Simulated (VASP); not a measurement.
Here is a VASP 6.6.1 calculation.

The input INCAR:

```
PREC     = Accurate       # precision mode
ENCUT    = 600            # plane-wave cutoff, eV
EDIFF    = 1E-6           # SCF threshold, eV
ISMEAR   = 0              # smearing method
SIGMA    = 0.02           # smearing width, eV
LREAL    = False          # projectors in reciprocal space
LASPH    = True           # aspherical terms in the spheres
NELM     = 120            # most SCF steps
ALGO     = Normal         # electronic algorithm
ISIF     = 2              # what is computed and relaxed
LWAVE    = False          # write WAVECAR
LCHARG   = True           # write CHGCAR
LELF     = True           # ELF
LVHAR    = True         
NBANDS   = 16             # bands
GGA_COMPAT= False
```

The input KPOINTS:

```
regular mesh
0
Gamma
  9 9 6
```

POSCAR

```
SiC
1.0
    3.0258733971      0.0000000000      0.0000000000
   -1.5129366985      2.6204832305      0.0000000000
    0.0000000000      0.0000000000      4.9658050773
Si C
2 2
Direct
    0.3333333333      0.6666666667     -0.0003778913
    0.6666666667      0.3333333333      0.4996221087
    0.3333333333      0.6666666667      0.3753778913
    0.6666666667      0.3333333333      0.8753778913
```

Potentials or basis: VASP PAW LDA potentials, release 64 (Si, C).

Command:

```sh
$ cat potpaw_LDA.64/Si/POTCAR potpaw_LDA.64/C/POTCAR > POTCAR
$ mpirun -np 1 vasp_std > vasp.out
```

(1) Estimate the pressure.

(2) Estimate the band gap on the k mesh.

Answers

(1) 7.6 GPa.

(2) 2.06 eV (least direct gap 4.01 eV).

Caveat: the cell differs from its parent crystal (strained cell); the cell stands under pressure.

The LDA single point behind this (4 atoms in its input) needed 22 s of wall time on one MPI rank of Intel Xeon (Emerald Rapids). The host was shared, so the time is rough.
